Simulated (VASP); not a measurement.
# La (Im-3m) in VASP: notebook

La is run at these levels: PBE; tasks: single point, relaxation of cell and atoms.

Program: VASP 6.6.1. These are calculated values, not measurements. Logs are shortened: lines on timing, memory, paths and dates and some standing lists are left out, and cuts for length are marked.

## (1) The cell of the first run

Symmetry: Im-3m, No. 229, cubic system. Conventional cell: a = 6.263 Å, b = 6.263 Å, c = 6.263 Å, α = 90.00°, β = 90.00°, γ = 90.00°. Within 4.1 Å of La (site symmetry 4/mmm) lie 4 La at 3.13 Å.

The cell was generated, and may not be a known phase.

## (2) Single point, PBE

INCAR

```
ALGO = Fast ; EDIFF = 1E-6
ENCUT = 520 ; GGA = PE
ISIF = 2 ; ISMEAR = 0
LASPH = True ; LCHARG = False
LREAL = False ; LWAVE = False
NBANDS = 24 ; NELM = 100
PREC = Accurate ; SIGMA = 0.1
```

KPOINTS

```
k-points
0
Gamma
  10 10 10
```

POSCAR

```
La
1.0
   -3.1316844138      3.1316844138      3.1316844138
    3.1316844138     -3.1316844138      3.1316844138
    3.1316844138      3.1316844138     -3.1316844138
La
3
Direct
    0.0000000000      0.5000000000      0.5000000000
    0.5000000000      0.0000000000      0.5000000000
    0.5000000000      0.5000000000      0.0000000000
```

Potentials or basis: VASP PAW PBE potentials, release 64 (La).

Started as:

```
$ cat potpaw_PBE.64/La/POTCAR > POTCAR
$ mpirun -np 1 vasp_std > vasp.out
```

OUTCAR:

```text
EDIFF = 1E-6
   ENCUT = 520
   GGA = PE
   ISIF = 2
   ISMEAR = 0
   LASPH = True
   LREAL = False
   NELM = 100
   PREC = Accurate

 ion  position               nearest neighbor table
   1  0.000  0.500  0.500-   2 3.13   3 3.13   3 3.13   2 3.13
   2  0.500  0.000  0.500-   1 3.13   3 3.13   3 3.13   1 3.13
   3  0.500  0.500  0.000-   1 3.13   2 3.13   2 3.13   1 3.13

  LATTYP: Found a body centered cubic cell.
 ALAT       =     6.2633688276

  Lattice vectors:

 A1 = (  -3.1316844138,   3.1316844138,   3.1316844138)
 A2 = (   3.1316844138,  -3.1316844138,   3.1316844138)
 A3 = (   3.1316844138,   3.1316844138,  -3.1316844138)

Analysis of symmetry for initial positions (statically):
=====================================================================
 Subroutine PRICEL returns:
 Original cell was already a primitive cell.

 Routine SETGRP: Setting up the symmetry group for a
 body centered cubic supercell.

 Subroutine GETGRP returns: Found 48 space group operations
 (whereof 48 operations were pure point group operations)
 out of a pool of 48 trial point group operations.

The static configuration has the point symmetry O_h .

Analysis of symmetry for dynamics (positions and initial velocities):
=====================================================================
 Subroutine PRICEL returns:
 Original cell was already a primitive cell.

 Routine SETGRP: Setting up the symmetry group for a
 body centered cubic supercell.

 Subroutine GETGRP returns: Found 48 space group operations
 (whereof 48 operations were pure point group operations)
 out of a pool of 48 trial point group operations.

The dynamic configuration has the point symmetry O_h .

 Subroutine INISYM returns: Found 48 space group operations
 (whereof 48 operations are pure point group operations),
 and found     1 'primitive' translations

----------------------------------------------------------------------------------------

                                     Primitive cell

  volume of cell :     122.8553

  direct lattice vectors                    reciprocal lattice vectors
    -3.131684414  3.131684414  3.131684414     0.000000000  0.159658489  0.159658489
     3.131684414 -3.131684414  3.131684414     0.159658489  0.000000000  0.159658489
     3.131684414  3.131684414 -3.131684414     0.159658489  0.159658489  0.000000000
[... 83 lines left out ...]
   LASPH  =      T    aspherical Exc in radial PAW
   ENCUT  =  520.0 eV  38.22 Ry    6.18 a.u.  10.09 10.09 10.09*2*pi/ulx,y,z
   NELM   =    100;   NELMIN=  2; NELMDL= -5     # of ELM steps
   EDIFF  = 0.1E-05   stopping-criterion for ELM
   LREAL  =      F    real-space projection
   EDIFFG = 0.1E-04   stopping-criterion for IOM
   NSW    =      0    number of steps for IOM
   IBRION =     -1    ionic relax: 0-MD 1-quasi-New 2-CG
   NFREE  =      0    steps in history (QN), initial steepest desc. (CG)
   ISIF   =      2    stress and relaxation
   ISYM   =      2    0-nonsym 1-usesym 2-fastsym
   POTIM  = 0.5000    time-step for ionic-motion
   TEBEG  =    0.0;   TEEND  =   0.0 temperature during run
   PSTRESS=    0.0 pullay stress
   NELECT =      33.0000    total number of electrons
   NUPDOWN=      -1.0000    fix difference up-down
   EMIN   =  10.00;   EMAX   =-10.00  energy-range for DOS
   EFERMI =   0.00;   METHOD = LEGACY
   ISMEAR =     0;   SIGMA  =   0.10  broadening in eV -4-tet -1-fermi 0-gaus
   EFERMI_NEDOS =   21; number of points for ismear=-14 and -15
   IALGO  =     68    algorithm
   IMIX   =      4    mixing-type and parameters
     AMIX     =   0.40;   BMIX     =  1.00
     AMIX_MAG =   1.60;   BMIX_MAG =  1.00
  volume/ion in A,a.u.               =      40.95       276.36
  Fermi-wavevector in a.u.,A,eV,Ry     =   1.056286  1.996091 15.180563  1.115740
  Thomas-Fermi vector in A             =   2.191516
   LORBIT       =      0    0 simple, 1 ext, 2 COOP (PROOUT), +10 PAW based schemes
   GGA     = PE    functional components
   LHFCALC =     F    Hartree Fock is set to
   AEXX    =    0.0000 exact exchange contribution
   IVDW    =     0    specifies the selected vdW correction
   LEPSILON=     F    determine dielectric tensor
   LRPA    =     F    only Hartree local field effects (RPA)
 non-spin polarized calculation
 RMM-DIIS sequential band-by-band and
 Gauss-broadening in eV      SIGMA  =   0.10
  energy-cutoff  :      520.00
  volume of cell :      122.86
 maximum number of plane-waves:      3346
   NGX = 21   NGY = 21   NGZ = 21

 number of electron      33.0000007 magnetization

 Free energy of the ion-electron system (eV)
  ---------------------------------------------------
  ext. energy  EPLUGINS =         0.00000000
  ---------------------------------------------------
  free energy    TOTEN  =       -12.73820021 eV

  energy without entropy =      -12.70545619  energy(sigma->0) =      -12.72182820

 E-fermi :   6.4283     XC(G=0):  -8.9938

 val. band max:        6.4218123059   @ k =   0.4000   0.1000   0.0000
 cond. band min:       6.4345353343   @ k =  -0.4000   0.5000   0.2000
 fundamental gap:      0.0127230284
 Fermi energy:         6.4282518572

 k-point     1 :       0.0000    0.0000    0.0000
  band No.  band energies     occupation
      1     -26.5793      2.00000
      2     -25.9449      2.00000
      3     -25.9449      2.00000
      4     -11.3073      2.00000
      5     -11.3073      2.00000
      6     -11.3073      2.00000
[... 637 lines left out ...]
     23       7.9757      0.00000
     24       8.1276      0.00000

 [... further k-points ...]

------------------------ aborting loop because EDIFF is reached ----------------------------------------

  FORCE on cell =-STRESS in cart. coord.  units (eV):
  Direction    XX          YY          ZZ          XY          YZ          ZX
  --------------------------------------------------------------------------------------
  -------------------------------------------------------------------------------------
  Total       -0.0110616     -0.0110616     -0.0110616      0.0000000      0.0000000      0.0000000
  in kB       -0.1442565     -0.1442565     -0.1442565      0.0000000      0.0000000      0.0000000
  external PRESSURE =      -0.1442565 kB  Pullay stress =       0.0000000 kB

 VOLUME and BASIS-vectors are now :
 -----------------------------------------------------------------------------
  energy-cutoff  :      520.00
  volume of cell :      122.86
      direct lattice vectors                 reciprocal lattice vectors
    -3.131684414  3.131684414  3.131684414     0.000000000  0.159658489  0.159658489
     3.131684414 -3.131684414  3.131684414     0.159658489  0.000000000  0.159658489
     3.131684414  3.131684414 -3.131684414     0.159658489  0.159658489  0.000000000

 POSITION                                       TOTAL-FORCE (eV/Angst)
 -----------------------------------------------------------------------------------
      3.13168      0.00000      0.00000         0.000000     -0.000000      0.000000
      0.00000      3.13168      0.00000        -0.000000      0.000000     -0.000000
      0.00000      0.00000      3.13168         0.000000     -0.000000     -0.000000
 -----------------------------------------------------------------------------------
    total drift:                               -0.000000     -0.000000      0.000000

  FREE ENERGIE OF THE ION-ELECTRON SYSTEM (eV)
  ---------------------------------------------------
  free  energy   TOTEN  =       -12.7382002077 eV

  energy  without entropy=      -12.7054561904  energy(sigma->0) =      -12.72182820
```

stdout:

```text
POSCAR found type information on POSCAR La
 POSCAR found :  1 types and       3 ions
 scaLAPACK will be used
 LDA part: xc-table for (Slater+PW92), standard interpolation
 POSCAR, INCAR and KPOINTS ok, starting setup
 FFT: planning ... GRIDC
 FFT: planning ... GRID_SOFT
 FFT: planning ... GRID
 WAVECAR not read
 entering main loop
WARNING in EDDRMM: call to ZHEGV failed, returncode =   8  4     16
WARNING in EDDRMM: call to ZHEGV failed, returncode =   6  3     13
WARNING in EDDRMM: call to ZHEGV failed, returncode =   8  4     17
```

Run time: 6.1 min. Hardware: 1 thread of Intel Xeon 6975P-C (Granite Rapids), shared host; peak memory 0.34 GiB.

Results:

- Free energy: -12.7382 eV
- Pressure: 0.0 GPa
- Band gap on the k mesh: zero (an odd number of electrons rules out a gap without spin polarisation)

Levels at points of the mesh, in eV from the Fermi level:
| k point | band 14 | band 15 | band 16 | band 17 | band 18 | band 19 | band 20 | band 21 |
| --- | --- | --- | --- | --- | --- | --- | --- | --- |
| (0.00, 0.00, 0.00) | -1.81 | -1.81 | -1.81 | -0.58 | -0.58 | 0.68 | 1.63 | 1.63 |
| (0.50, 0.00, 0.00) | -0.83 | -0.18 | 0.01 | 0.26 | 0.41 | 0.98 | 1.00 | 1.22 |
| (0.50, 0.50, 0.50) | -0.46 | -0.34 | -0.34 | -0.34 | -0.18 | -0.18 | 1.26 | 1.26 |

Caveat: spin-orbit coupling is left out, which moves the levels of the heavy elements.

## (3) Relaxation of cell and atoms, PBE

This run uses another cell than the first one, of 80.92 Å³/atom.

INCAR

```
ALGO = Fast
EDIFF = 1E-6
EDIFFG = -0.04
ENCUT = 600
GGA = PE
IBRION = 2
ISIF = 3
ISMEAR = 0
LASPH = True
LCHARG = False
LREAL = False
LWAVE = False
NELM = 80
NSW = 90
PREC = Accurate
SIGMA = 0.1
```

KPOINTS

```
k-points
0
Gamma
  4 4 4
```

POSCAR

```
La
1.0
   -3.9298004300      3.9298004300      3.9298004300
    3.9298004300     -3.9298004300      3.9298004300
    3.9298004300      3.9298004300     -3.9298004300
La
3
Direct
    0.0000000000      0.5000000000      0.5000000000
    0.5000000000      0.0000000000      0.5000000000
    0.5000000000      0.5000000000      0.0000000000
```

Potentials or basis: VASP PAW PBE potentials, release 64 (La).

Started as:

```
$ cat potpaw_PBE.64/La/POTCAR > POTCAR
$ mpirun -np 1 vasp_std > vasp.out
```

OUTCAR:

```text
EDIFF = 1E-6
   EDIFFG = -0.04
   ENCUT = 600
   GGA = PE
   IBRION = 2
   ISIF = 3
   ISMEAR = 0
   LASPH = True
   LREAL = False
   NELM = 80
   NSW = 90
   PREC = Accurate

 ion  position               nearest neighbor table
   1  0.000  0.500  0.500-
   2  0.500  0.000  0.500-
   3  0.500  0.500  0.000-

  LATTYP: Found a body centered cubic cell.
 ALAT       =     7.8596008600

  Lattice vectors:

 A1 = (  -3.9298004300,   3.9298004300,   3.9298004300)
 A2 = (   3.9298004300,  -3.9298004300,   3.9298004300)
 A3 = (   3.9298004300,   3.9298004300,  -3.9298004300)

Analysis of symmetry for initial positions (statically):
=====================================================================
 Subroutine PRICEL returns:
 Original cell was already a primitive cell.

 Routine SETGRP: Setting up the symmetry group for a
 body centered cubic supercell.

 Subroutine GETGRP returns: Found 48 space group operations
 (whereof 48 operations were pure point group operations)
 out of a pool of 48 trial point group operations.

The static configuration has the point symmetry O_h .

Analysis of symmetry for dynamics (positions and initial velocities):
=====================================================================
 Subroutine PRICEL returns:
 Original cell was already a primitive cell.

 Routine SETGRP: Setting up the symmetry group for a
 body centered cubic supercell.

 Subroutine GETGRP returns: Found 48 space group operations
 (whereof 48 operations were pure point group operations)
 out of a pool of 48 trial point group operations.

The dynamic configuration has the point symmetry O_h .

 Subroutine INISYM returns: Found 48 space group operations
 (whereof 48 operations are pure point group operations),
 and found     1 'primitive' translations
[... 141 lines left out ...]
      1     -31.7277      2.00000
      2     -31.6771      2.00000
      3     -31.6771      2.00000
      4     -15.4614      2.00000
      5     -15.4614      2.00000
      6     -15.4614      2.00000
[... 173 lines left out ...]
     19       2.8282      0.00000
     20       2.8917      0.00000

------------------------ aborting loop EDIFF was not reached (unconverged)  ----------------------------

  FORCE on cell =-STRESS in cart. coord.  units (eV):
  Direction    XX          YY          ZZ          XY          YZ          ZX
  --------------------------------------------------------------------------------------
  -------------------------------------------------------------------------------------
  Total       -7.1107574     -7.1107574     -7.1107574     -0.0000000      0.0000000     -0.0000000
  in kB      -46.9304768    -46.9304768    -46.9304768     -0.0000000      0.0000000     -0.0000000
  external PRESSURE =     -46.9304768 kB  Pullay stress =       0.0000000 kB
[... 24 lines left out ...]
--------------------------------------- Ionic step        2  -------------------------------------------

 number of electron      32.9999998 magnetization

------------------------ aborting loop EDIFF was not reached (unconverged)  ----------------------------

  FORCE on cell =-STRESS in cart. coord.  units (eV):
  Direction    XX          YY          ZZ          XY          YZ          ZX
  --------------------------------------------------------------------------------------
  -------------------------------------------------------------------------------------
  Total       -3.7249951     -3.7249951     -3.7249951     -0.0000000     -0.0000000      0.0000000
  in kB      -35.3894985    -35.3894985    -35.3894985     -0.0000000     -0.0000000      0.0000000
  external PRESSURE =     -35.3894985 kB  Pullay stress =       0.0000000 kB
[... 24 lines left out ...]
--------------------------------------- Ionic step        3  -------------------------------------------

 number of electron      32.9999998 magnetization

 Free energy of the ion-electron system (eV)
  ---------------------------------------------------
  ext. energy  EPLUGINS =         0.00000000
  ---------------------------------------------------
  free energy    TOTEN  =       -12.72925368 eV

  energy without entropy =      -12.71307816  energy(sigma->0) =      -12.72116592

 E-fermi :   6.6605     XC(G=0):  -9.0855

 val. band max:        6.6042169661   @ k =   0.5000   0.5000   0.2500
 cond. band min:       6.7616887203   @ k =   0.5000   0.5000   0.2500
 fundamental gap:      0.1574717542
 Fermi energy:         6.6605155536

 k-point     1 :       0.0000    0.0000    0.0000
  band No.  band energies     occupation
      1     -26.4514      2.00000
      2     -25.7722      2.00000
      3     -25.7722      2.00000
      4     -11.2286      2.00000
      5     -11.2286      2.00000
      6     -11.2286      2.00000
[... 173 lines left out ...]
     19       7.8354      0.00000
     20       7.8445      0.00000

------------------------ aborting loop because EDIFF is reached ----------------------------------------

  FORCE on cell =-STRESS in cart. coord.  units (eV):
  Direction    XX          YY          ZZ          XY          YZ          ZX
  --------------------------------------------------------------------------------------
  -------------------------------------------------------------------------------------
  Total        0.0352122      0.0352122      0.0352122     -0.0000000     -0.0000000      0.0000000
  in kB        0.4690146      0.4690146      0.4690146     -0.0000000     -0.0000000      0.0000000
  external PRESSURE =       0.4690146 kB  Pullay stress =       0.0000000 kB
[... 18 lines left out ...]
  FREE ENERGIE OF THE ION-ELECTRON SYSTEM (eV)
  ---------------------------------------------------
  free  energy   TOTEN  =       -12.7292536759 eV

  energy  without entropy=      -12.7130781570  energy(sigma->0) =      -12.72116592

 reached required accuracy - stopping structural energy minimisation
```

Run time: 12 min. Hardware: 1 thread of Intel Xeon 6975P-C (Granite Rapids), shared host; peak memory 0.43 GiB.

What came out:

```yaml
Free_energy: -12.7293 eV
Relaxed_volume: 40.10 Å³/atom
Relaxed_cell: a = 5.386 Å, b = 5.386 Å, c = 5.386 Å, α = 109.47°, β = 109.47°, γ = 109.47°
Space_group_after_relaxing_to_0.1_Å: Im-3m (No. 229)
Energy_gained_by_relaxing: 864.6 meV/atom
Ionic_steps: 3
Pressure_after_relaxing: 0.0 GPa
Band_gap_on_the_k_mesh: zero (an odd number of electrons rules out a gap without spin polarisation)
```

The path:
```
step  energy change (eV)  largest force (eV/Å)  pressure (GPa)  volume (Å³)
   1              0.0000                0.0000           -4.69       242.76
   2             -1.8939                0.0000           -3.54       168.64
   3             -2.5939                0.0000            0.05       120.29
```

Final structure:
```xyz
3
Lattice="-3.1097 3.1097 3.1097 3.1097 -3.1097 3.1097 3.1097 3.1097 -3.1097" Properties=species:S:1:pos:R:3 pbc="T T T"
La    3.1097    0.0000    0.0000
La    0.0000    3.1097    0.0000
La    0.0000    0.0000    3.1097
```

Caveat: the volume moved by over 15 % at a fixed basis, so the end points are rough; spin-orbit coupling is left out, which moves the levels of the heavy elements.

## (4) Relaxation of cell and atoms, PBE

This run uses another cell than the first one, of 40.07 Å³/atom.

INCAR

```
PREC = Accurate
ENCUT = 600
EDIFF = 1E-7
ISMEAR = 0
SIGMA = 0.1
LREAL = False
LASPH = True
NELM = 80
ALGO = Fast
ISIF = 3
LWAVE = False
LCHARG = False
GGA = PE
IBRION = 2
NSW = 100
EDIFFG = -0.01
```

KPOINTS

```
Automatic mesh
0
Gamma
  10 10 10
```

POSCAR

```
La
1.0
   -3.1091610138      3.1091610138      3.1091610138
    3.1091610138     -3.1091610138      3.1091610138
    3.1091610138      3.1091610138     -3.1091610138
La
3
Direct
    0.0000000000      0.5000000000      0.5000000000
    0.5000000000      0.0000000000      0.5000000000
    0.5000000000      0.5000000000      0.0000000000
```

Started as:

```
$ cat potpaw_PBE.64/La/POTCAR > POTCAR
$ mpirun -np 1 vasp_std > vasp.out
```

It took 22 min on 1 thread of Intel Xeon 6975P-C (Granite Rapids), shared host; peak memory 0.46 GiB.

The run converged. Its results:

| Property | Result |
| --- | --- |
| Free energy | -12.7398 eV |
| Relaxed volume | 40.95 Å³/atom |
| Relaxed cell | a = 5.424 Å, b = 5.424 Å, c = 5.424 Å, α = 109.47°, β = 109.47°, γ = 109.47° |
| Space group after relaxing (to 0.1 Å) | Im-3m (No. 229) |
| Energy gained by relaxing | 1.4 meV/atom |
| Ionic steps | 4 |
| Pressure after relaxing | 0.0 GPa |
| Band gap on the k mesh | zero (an odd number of electrons rules out a gap without spin polarisation) |

Step by step:
| step | energy change (eV) | largest force (eV/Å) | pressure (GPa) | volume (Å³) |
| --- | --- | --- | --- | --- |
| 1 | 0.0000 | 0.0000 | 0.42 | 120.22 |
| 2 | -0.0039 | 0.0000 | 0.12 | 122.05 |
| 3 | -0.0041 | 0.0000 | 0.07 | 122.32 |
| 4 | -0.0042 | 0.0000 | -0.02 | 122.86 |

Final structure:
```cif
data_structure
_symmetry_space_group_name_H-M 'P 1'
_symmetry_Int_Tables_number 1
_cell_length_a 5.4243
_cell_length_b 5.4243
_cell_length_c 5.4243
_cell_angle_alpha 109.471
_cell_angle_beta 109.471
_cell_angle_gamma 109.471
_cell_volume 122.86
loop_
_atom_site_label
_atom_site_type_symbol
_atom_site_fract_x
_atom_site_fract_y
_atom_site_fract_z
_atom_site_occupancy
La1 La 0.00000 0.50000 0.50000 1
La2 La 0.50000 0.00000 0.50000 1
La3 La 0.50000 0.50000 0.00000 1
```

Levels at points of the mesh, in eV from the Fermi level:
```
           k point  band 14  band 15  band 16  band 17  band 18  band 19  band 20
(0.00, 0.00, 0.00)    -1.81    -1.81    -1.81    -0.58    -0.58     0.68     1.63
(0.50, 0.00, 0.00)    -0.83    -0.18     0.01     0.26     0.41     0.98     1.00
(0.50, 0.50, 0.50)    -0.46    -0.34    -0.34    -0.34    -0.18    -0.18     1.26
```

Caveat: spin-orbit coupling is left out, which moves the levels of the heavy elements.

## (5) Summary

| task | cell | k mesh | cutoff (eV) | gap on the mesh (eV) | pressure (GPa) | relaxed volume (Å³/atom) |
| --- | --- | --- | --- | --- | --- | --- |
| single point | a = 5.424 Å, angles 109.5°, 3 atoms | 10 × 10 × 10 | 520 | none | 0.0 | - |
| relaxation of cell and atoms | relaxed from a = 6.807 Å, angles 109.5°, 3 atoms | 4 × 4 × 4 | 600 | none | 0.0 | 40.10 |
| relaxation of cell and atoms | relaxed from a = 5.385 Å, angles 109.5°, 3 atoms | 10 × 10 × 10 | 600 | none | 0.0 | 40.95 |

Alike in all rows: level PBE; potentials or basis VASP PAW PBE potentials, release 64 (La); no spin polarisation; smearing gaussian 0.1 eV.

Caveats: spin-orbit coupling is left out, which moves the levels of the heavy elements; the volume moved by over 15 % at a fixed basis, so the end points are rough (at least some runs).

Absolute energies hang on the potentials; compare differences alone.

The gap in the log of VASP goes by the Fermi energy; the results here count the filled bands.